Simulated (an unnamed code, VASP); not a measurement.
## Cu: VASP beside the unnamed code

```
Cu
1.0
     2.89018    0.00000    0.00000
     0.00000    2.89018    0.00000
     0.00000    0.00000    2.63841
Cu
2
Cartesian
  0.0000 0.0000 0.0000
  1.4451 1.4451 1.3192
```

Change from the starting cell: strain along c alone, the other axes held, atoms relaxed: -3.0 %.

Alike in both runs: task single point; functional PBEsol; k mesh 18 × 18 × 20; occupations gaussian, width 0.1 eV; no spin polarisation.

|  | VASP | unnamed code |
| --- | --- | --- |
| version | VASP 6.6.1 | unnamed code |
| potentials or method | VASP PAW PBE potentials, release 64 (Cu) | scalar-relativistic, plane waves, PAW |
| plane-wave cutoff (eV) | 520 | 420 |
| valence electrons in the cell | 22 | 38 |

The unnamed code gave:

* gap on the k mesh at the Fermi level (eV): none
* pressure (GPa): 5.6
* traceless stress, the component that is largest in VASP (GPa): 0.52

**Question.** Estimate VASP's values.

**Answer.** gap on the k mesh at the Fermi level (eV): none; pressure (GPa): 7.4; traceless stress, the component that is largest in VASP (GPa): 0.57.

VASP's potentials were made for PBE, not for PBEsol. A gap of «none» marks a metal or a gap that the smearing closes. VASP's potentials hold 22 valence electrons a cell and the unnamed code's 38, so a difference there can come from the potentials and not from the codes.

Run times:

- unnamed code: 14 s of wall time on 1 thread of an Arm Neoverse V1, started by `dft run input.yaml --threads 1 --pin off --max-ram 2560MiB --backend cpu --events-out ev --progress --plain --runs-dir out`.

Each time is that of a single run on a host shared with other jobs, which can slow it. A time includes anything else that the run computed. The unnamed code was a development build. These times show the scale of the cost.
